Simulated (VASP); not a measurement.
# H19NO8 in VASP: single point with PBEsol

Aim: the single point of H19NO8 with PBEsol.

All numbers are computed with VASP 6.6.1; they aren't measurements. Logs are shortened: lines on timing, memory, paths and dates and some standing lists are left out, and cuts for length are marked.

### Step 1. The cell of the first run

The cell holds a disordered packing, 28 atoms: a = 7.132 Å, b = 7.132 Å, c = 7.132 Å, α = 90.00°, β = 90.00°, γ = 90.00°.

### Step 2. Single point, PBEsol

INCAR reads:

```
ALGO = Normal ; EDIFF = 1E-6
ENCUT = 520 ; GGA = PS
GGA_COMPAT = F ; ISIF = 2
ISMEAR = -1 ; LASPH = T
LCHARG = T ; LELF = T
LREAL = F ; LVHAR = T
LWAVE = F ; NBANDS = 56
NELM = 120 ; PREC = Accurate
SIGMA = 0.02
```

KPOINTS reads:

```
k-points
0
Gamma
  1 1 1
```

POSCAR reads:

```
H19NO8
1.0
    7.1315270000      0.0000000000      0.0000000000
    0.0000000000      7.1315270000      0.0000000000
    0.0000000000      0.0000000000      7.1315270000
O H N
8 19 1
Direct
    0.6118605454      0.0854795894      0.1144074754
    0.2942427337      0.6571383660      0.5062450160
   -0.1409796247      0.1756285856      0.4288282159
    1.0801753958      0.4377323398      0.2955187578
    0.3278260042      0.0314799341      0.3837467067
    0.4488940447      0.3189919915      0.6487530651
    0.2528210298      0.1910530522      0.9489832963
    0.7546209949      1.0070914686      0.8067556920
    0.6568859657      0.2109085474      0.1546232665
    0.6759281708      0.0547849009     -0.0150879328
    0.3343323246      0.7686432373      0.4353064919
    0.2204436722      0.5669332809      0.4245374097
   -0.2234584543      0.0917755763      0.3578195806
   -0.1851917549      0.1742544058      0.5597819373
    0.9979068999      0.3487471898      0.3612269855
    1.1481972935      0.3691916191      0.2002937099
    0.1996066200      0.0721724814      0.3494763464
    0.4020036663      0.0486151143      0.2710219004
    0.4225742958      0.4417567233      0.6055645586
    0.3960021465      0.2320260444      0.5479892315
    0.3172111667      0.2659458486      0.8394134945
    0.3663731484      0.1755023854      1.0248716719
    0.6697163174      0.9375271243      0.7167469183
    0.8845090259      0.9279919995      0.8225166924
    0.1489021916      0.9094966618      0.9104501743
    0.0493723154      0.7163122288      0.8567169415
    0.1508653056      0.8283920120      0.6839348712
    0.0698728337      0.8452888140      0.8053534678
```

Potentials or basis: VASP PAW PBE potentials, release 64 (O, H, N).

Command:

```console
$ cat potpaw_PBE.64/O/POTCAR potpaw_PBE.64/H/POTCAR potpaw_PBE.64/N/POTCAR > POTCAR
$ mpirun -np 1 vasp_gam > vasp.out
```

OUTCAR:

```text
EDIFF = 1E-6
   ENCUT = 520
   GGA = PS
   ISIF = 2
   ISMEAR = -1
   LASPH = T
   LREAL = F
   NELM = 120
   PREC = Accurate

 ion  position               nearest neighbor table
   1  0.612  0.085  0.114-   9 0.99  10 1.05
   2  0.294  0.657  0.506-  11 0.98  12 1.02
   3  0.859  0.176  0.429-  13 0.98  14 0.99
   4  0.080  0.438  0.296-  16 0.97  15 0.98
   5  0.328  0.031  0.384-  18 0.97  17 0.99
   6  0.449  0.319  0.649-  19 0.95  20 1.02
   7  0.253  0.191  0.949-  22 0.98  21 1.05
   8  0.755  0.007  0.807-  23 1.01  24 1.09
   9  0.657  0.211  0.155-   1 0.99
  10  0.676  0.055  0.985-   1 1.05
  11  0.334  0.769  0.435-   2 0.98
  12  0.220  0.567  0.425-   2 1.02
  13  0.777  0.092  0.358-   3 0.98
  14  0.815  0.174  0.560-   3 0.99
[... 11 lines left out ...]
  26  0.049  0.716  0.857-  28 1.00
  27  0.151  0.828  0.684-  28 1.05
  28  0.070  0.845  0.805-  26 1.00  25 1.04  27 1.05

  LATTYP: Found a simple cubic cell.
 ALAT       =     7.1315270000

  Lattice vectors:

 A1 = (   7.1315270000,   0.0000000000,   0.0000000000)
 A2 = (   0.0000000000,   7.1315270000,   0.0000000000)
 A3 = (   0.0000000000,   0.0000000000,   7.1315270000)

Analysis of symmetry for initial positions (statically):
=====================================================================
 Subroutine PRICEL returns:
 Original cell was already a primitive cell.

 Routine SETGRP: Setting up the symmetry group for a
 simple cubic supercell.

 Subroutine GETGRP returns: Found  1 space group operations
 (whereof  1 operations were pure point group operations)
 out of a pool of 48 trial point group operations.

The static configuration has the point symmetry C_1 .

Analysis of symmetry for dynamics (positions and initial velocities):
=====================================================================
 Subroutine PRICEL returns:
 Original cell was already a primitive cell.

 Routine SETGRP: Setting up the symmetry group for a
 simple cubic supercell.

 Subroutine GETGRP returns: Found  1 space group operations
 (whereof  1 operations were pure point group operations)
 out of a pool of 48 trial point group operations.

The dynamic configuration has the point symmetry C_1 .

[... 125 lines left out ...]
   NELM   =    120;   NELMIN=  2; NELMDL= -5     # of ELM steps
   EDIFF  = 0.1E-05   stopping-criterion for ELM
   LREAL  =      F    real-space projection
   EDIFFG = 0.1E-04   stopping-criterion for IOM
   NSW    =      0    number of steps for IOM
   IBRION =     -1    ionic relax: 0-MD 1-quasi-New 2-CG
   NFREE  =      0    steps in history (QN), initial steepest desc. (CG)
   ISIF   =      2    stress and relaxation
   ISYM   =      2    0-nonsym 1-usesym 2-fastsym
   POTIM  = 0.5000    time-step for ionic-motion
   TEBEG  =    0.0;   TEEND  =   0.0 temperature during run
   PSTRESS=    0.0 pullay stress
   NELECT =      72.0000    total number of electrons
   NUPDOWN=      -1.0000    fix difference up-down
   EMIN   =  10.00;   EMAX   =-10.00  energy-range for DOS
   EFERMI =   0.00;   METHOD = LEGACY
   ISMEAR =    -1;   SIGMA  =   0.02  broadening in eV -4-tet -1-fermi 0-gaus
   EFERMI_NEDOS =   21; number of points for ismear=-14 and -15
   IALGO  =     38    algorithm
   IMIX   =      4    mixing-type and parameters
     AMIX     =   0.40;   BMIX     =  1.00
     AMIX_MAG =   1.60;   BMIX_MAG =  1.00
  volume/ion in A,a.u.               =      12.95        87.42
  Fermi-wavevector in a.u.,A,eV,Ry     =   0.954999  1.804687 12.408840  0.912024
  Thomas-Fermi vector in A             =   2.083797
   LORBIT       =      0    0 simple, 1 ext, 2 COOP (PROOUT), +10 PAW based schemes
   GGA     = PS    functional components
   LHFCALC =     F    Hartree Fock is set to
   AEXX    =    0.0000 exact exchange contribution
   IVDW    =     0    specifies the selected vdW correction
   LEPSILON=     F    determine dielectric tensor
   LRPA    =     F    only Hartree local field effects (RPA)
 non-spin polarized calculation
  energy-cutoff  :      520.00
  volume of cell :      362.70
 maximum number of plane-waves:      4886
 NGX is ok and might be reduce to    54

 number of electron      72.0000005 magnetization

 Free energy of the ion-electron system (eV)
  ---------------------------------------------------
  ext. energy  EPLUGINS =         0.00000000
  ---------------------------------------------------
  free energy    TOTEN  =      -137.95274363 eV

  energy without entropy =     -137.95274363  energy(sigma->0) =     -137.95274363

 E-fermi :  -3.5736     XC(G=0):  -5.6532

 val. band max:       -4.1203104821   @ k =   0.0000   0.0000   0.0000
 cond. band min:       0.2541134676   @ k =   0.0000   0.0000   0.0000
 fundamental gap:      4.3744239496
 Fermi energy:        -3.5736290436

 k-point     1 :       0.0000    0.0000    0.0000
  band No.  band energies     occupation
      1     -23.5001      2.00000
      2     -23.2071      2.00000
      3     -22.6899      2.00000
      4     -22.5477      2.00000
      5     -22.4792      2.00000
      6     -21.8562      2.00000
[... 40 lines left out ...]
     47       5.3568      0.00000
     48       5.5914      0.00000
 [bands above 48 left out]

------------------------ aborting loop because EDIFF is reached ----------------------------------------

  FORCE on cell =-STRESS in cart. coord.  units (eV):
  Direction    XX          YY          ZZ          XY          YZ          ZX
  --------------------------------------------------------------------------------------
  -------------------------------------------------------------------------------------
  Total       -1.3148017      0.5221662     -2.9004333     -1.5041971     -2.7873610     -0.6505713
  in kB       -5.8079550      2.3065969    -12.8122637     -6.6445830    -12.3127826     -2.8738090
  external PRESSURE =      -5.4378739 kB  Pullay stress =       0.0000000 kB

 VOLUME and BASIS-vectors are now :
 -----------------------------------------------------------------------------
  energy-cutoff  :      520.00
  volume of cell :      362.70
      direct lattice vectors                 reciprocal lattice vectors
     7.131527000  0.000000000  0.000000000     0.140222424  0.000000000  0.000000000
     0.000000000  7.131527000  0.000000000     0.000000000  0.140222424  0.000000000
     0.000000000  0.000000000  7.131527000     0.000000000  0.000000000  0.140222424

 POSITION                                       TOTAL-FORCE (eV/Angst)
 -----------------------------------------------------------------------------------
      4.36350      0.60960      0.81590        -0.079801      0.978445      1.054523
      2.09840      4.68640      3.61030         0.189717     -0.394314      0.258218
      6.12613      1.25250      3.05820         0.091068     -0.059655      0.316346
      0.57177      3.12170      2.10750         0.449654      0.911528      0.253664
      2.33790      0.22450      2.73670        -1.019040      0.252510      0.557061
      3.20130      2.27490      4.62660        -0.221440     -2.690683     -0.148536
[... 20 lines left out ...]
      1.07590      5.90770      4.87750        -0.358406     -0.014648      0.525696
      0.49830      6.02820      5.74340         0.592452      0.479074      0.678418
 -----------------------------------------------------------------------------------
    total drift:                                0.000883     -0.000957      0.000388

  FREE ENERGIE OF THE ION-ELECTRON SYSTEM (eV)
  ---------------------------------------------------
  free  energy   TOTEN  =      -137.9527436289 eV

  energy  without entropy=     -137.9527436289  energy(sigma->0) =     -137.95274363
```

OSZICAR:

```text
N       E                     dE             d eps       ncg     rms          rms(c)
DAV:   1     0.601573341378E+03    0.60157E+03   -0.36907E+04   112   0.114E+03
DAV:   2    -0.778816388281E+02   -0.67945E+03   -0.65541E+03   144   0.284E+02
DAV:   3    -0.150392829342E+03   -0.72511E+02   -0.72084E+02   136   0.997E+01
DAV:   4    -0.151687478547E+03   -0.12946E+01   -0.12917E+01   152   0.155E+01
DAV:   5    -0.151706413154E+03   -0.18935E-01   -0.18929E-01   136   0.177E+00    0.217E+01
DAV:   6    -0.138607416116E+03    0.13099E+02   -0.41129E+01   136   0.251E+01    0.849E+00
DAV:   7    -0.138183119047E+03    0.42430E+00   -0.18355E+00   136   0.502E+00    0.543E+00
DAV:   8    -0.137934383565E+03    0.24874E+00   -0.42973E-01   144   0.323E+00    0.718E-01
DAV:   9    -0.137929786693E+03    0.45969E-02   -0.59019E-02   144   0.102E+00    0.379E-01
DAV:  10    -0.137946675063E+03   -0.16888E-01   -0.14173E-02   128   0.521E-01    0.173E-01
DAV:  11    -0.137950908226E+03   -0.42332E-02   -0.15762E-03   120   0.241E-01    0.840E-02
DAV:  12    -0.137952361714E+03   -0.14535E-02   -0.12902E-03   112   0.176E-01    0.411E-02
DAV:  13    -0.137952731359E+03   -0.36965E-03   -0.27732E-04   136   0.113E-01    0.301E-02
DAV:  14    -0.137952746611E+03   -0.15252E-04   -0.90000E-05   112   0.506E-02    0.136E-02
DAV:  15    -0.137952744786E+03    0.18256E-05   -0.58628E-05   136   0.379E-02    0.108E-02
DAV:  16    -0.137952743395E+03    0.13907E-05   -0.73578E-06   112   0.165E-02    0.517E-03
DAV:  17    -0.137952743629E+03   -0.23391E-06   -0.35681E-06   120   0.850E-03
   1 F= -.13795274E+03 E0= -.13795274E+03  d E =-.152562E-11
```

stdout:

```text
POSCAR found type information on POSCAR O H N
 POSCAR found :  3 types and      28 ions
 scaLAPACK will be used
 -----------------------------------------------------------------------------
|                                                                             |
|                                                                             |
|     You have a (more or less) 'large supercell' and for larger cells it     |
|     might be more efficient to use real-space projection operators.         |
|     Therefore, try LREAL= Auto in the INCAR file.                           |
|     Mind: For very accurate calculation, you might also keep the            |
|     reciprocal projection scheme (i.e. LREAL=.FALSE.).                      |
|                                                                             |
 -----------------------------------------------------------------------------

 -----------------------------------------------------------------------------
|                                                                             |
|                                                                             |
|     You enforced a specific xc type in the INCAR file but a different       |
|     I HOPE YOU KNOW WHAT YOU ARE DOING!                                     |
|                                                                             |
 -----------------------------------------------------------------------------

 LDA part: xc-table for (Slater+PW92), standard interpolation
 POSCAR, INCAR and KPOINTS ok, starting setup
 FFT: planning ... GRIDC
 FFT: planning ... GRID_SOFT
 FFT: planning ... GRID
 WAVECAR not read
 entering main loop
```

It took 54 s on 1 thread of Intel Xeon 8481C, shared host; peak memory 0.38 GiB.

Results:

| Property | Result |
| --- | --- |
| Free energy | -137.9527 eV |
| Pressure | -0.5 GPa |
| Largest force | 2.704 eV/Å |

Forces on the atoms (eV/Å):
```
O   -0.080  0.978  1.055
O    0.190 -0.394  0.258
O    0.091 -0.060  0.316
O    0.450  0.912  0.254
O   -1.019  0.253  0.557
O   -0.221 -2.691 -0.149
O    0.689  1.270 -0.659
O   -1.041 -0.570 -1.014
H   -0.193 -0.606 -0.477
H   -0.211 -0.054 -0.180
H   -0.273 -0.121 -0.106
H   -0.050  0.590 -0.102
H   -0.040 -0.037 -0.184
H   -0.009 -0.182  0.079
H   -0.462 -0.509 -0.021
H    0.133 -0.418 -0.724
H    0.361 -0.262  0.276
H    0.900  0.022 -0.838
H   -0.482  2.173 -0.729
H    0.519  0.575  0.893
H   -0.782 -0.898  0.595
H    0.357 -0.415  0.150
H    0.945  0.695  1.263
H    0.170  0.256 -0.981
H   -0.068  0.285 -0.851
H   -0.109 -1.254  0.115
H   -0.358 -0.015  0.526
N    0.592  0.479  0.678
```

Caveat: the k points lie up to 0.88 Å⁻¹ apart, too coarse for converged energies, forces and pressures; the atoms stand as in a frame of molecular dynamics; the PAW data sets were made with another functional, which shifts forces and pressure a little.
